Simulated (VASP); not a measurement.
# LiNbO3: single point with LDA

The system is LiNbO3.

```
Li Nb O
1.0
     2.57284    1.48543    4.61979
    -2.57284    1.48543    4.61979
     0.00000   -2.97086    4.61979
Li Nb O
2 2 6
Direct
  0.35671 0.35671 0.35671
  0.64329 0.64329 0.64329
  0.14412 0.14412 0.14412
  0.85588 0.85588 0.85588
  0.56022 0.95640 0.22001
  0.22001 0.56022 0.95640
  0.95640 0.22001 0.56022
  0.43978 0.04360 0.77999
  0.77999 0.43978 0.04360
  0.04360 0.77999 0.43978
```

```yaml
Program: VASP 6.6.1
Task: single point
Functional: LDA
Potentials_or_basis: VASP PAW LDA potentials, release 64 (Li_sv, Nb_sv, O)
Cutoff: 520 eV
k_mesh: 6 × 6 × 6
Occupations: gaussian, width 0.02 eV
Spin: no spin polarisation
Dipole_correction: no
Further_INCAR_settings: ALGO = Normal; EDIFF = 1e-06; NBANDS = 45
```

```yaml
Largest_force: 0.051 eV/Å
Band_gap_on_the_k_mesh: 3.94 eV, indirect (least direct gap 3.95 eV)
```

Forces in eV/Å, atoms in the order of the input:
```
Li   0.000  0.000 -0.003
Li   0.000  0.000  0.003
Nb   0.000  0.000  0.034
Nb   0.000  0.000 -0.034
O   -0.014 -0.038  0.030
O    0.040  0.007  0.030
O   -0.026  0.032  0.030
O    0.014  0.038 -0.030
O   -0.040 -0.007 -0.030
O    0.026 -0.032 -0.030
```

Levels at points of the mesh, in eV from the valence-band top:
| k point | band 31 | band 32 | band 33 | band 34 | band 35 | band 36 | band 37 | band 38 |
| --- | --- | --- | --- | --- | --- | --- | --- | --- |
| (0.00, 0.00, 0.00) | -0.47 | -0.33 | -0.22 | -0.22 | 4.38 | 4.76 | 4.87 | 4.87 |
| (0.50, 0.00, 0.00) | -0.40 | -0.26 | -0.18 | -0.13 | 3.97 | 4.05 | 4.77 | 4.97 |
| (0.50, 0.50, 0.00) | -0.40 | -0.33 | -0.23 | -0.08 | 3.96 | 4.47 | 4.76 | 4.95 |
| (0.50, 0.50, 0.50) | -0.37 | -0.37 | -0.33 | -0.33 | 4.35 | 4.91 | 4.91 | 5.11 |

It took 3.2 min on 1 thread of Intel(R) Xeon(R) 6975P-C (Granite Rapids), with other jobs on the host, peak memory 0.3 GiB.

 A k mesh can miss the band edges.
